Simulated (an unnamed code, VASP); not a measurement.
TiCo3 in VASP and in the unnamed code

```
CELL_PARAMETERS angstrom
3.66934 0.00000 0.00000
0.00000 3.66934 0.00000
0.00000 0.00000 3.66934
ATOMIC_POSITIONS crystal
Ti 0.00000 0.00000 0.00000
Co 0.00000 0.50000 0.50000
Co 0.50000 0.00000 0.50000
Co 0.50000 0.50000 0.00000
```

Alike in both runs: task single point; functional PBEsol; k mesh 12 × 12 × 12; occupations gaussian, width 0.15 eV; no spin polarisation.

```csv
,VASP,unnamed code
version,VASP 6.6.1,unnamed code
potentials or method,"VASP PAW PBE potentials, release 64 (Ti_sv, Co)","scalar-relativistic, plane waves, PAW"
plane-wave cutoff (eV),520,520
valence electrons in the cell,39,63
```

```csv
,VASP,unnamed code,unnamed code less VASP
gap on the k mesh at the Fermi level (eV),none,none,-
pressure (GPa),-22.2,-22.0,+0.15
```

VASP's potentials were made for PBE, not for PBEsol. A gap of «none» marks a metal or a gap that the smearing closes. VASP's potentials hold 39 valence electrons a cell and the unnamed code's 63, so a difference there can come from the potentials and not from the codes.

Time and hardware:

- unnamed code: 2.5 s of wall time on 4 threads of an Arm Neoverse V2, started by `dft run input.yaml --threads 4 --pin off --max-ram 8192MiB --backend cpu --events-out ev --progress --plain --runs-dir out`.

Each run was timed once on a shared host, so it is rough. A run may also have computed things that aren't shown. The unnamed code was a development build. These times show the scale of the cost.
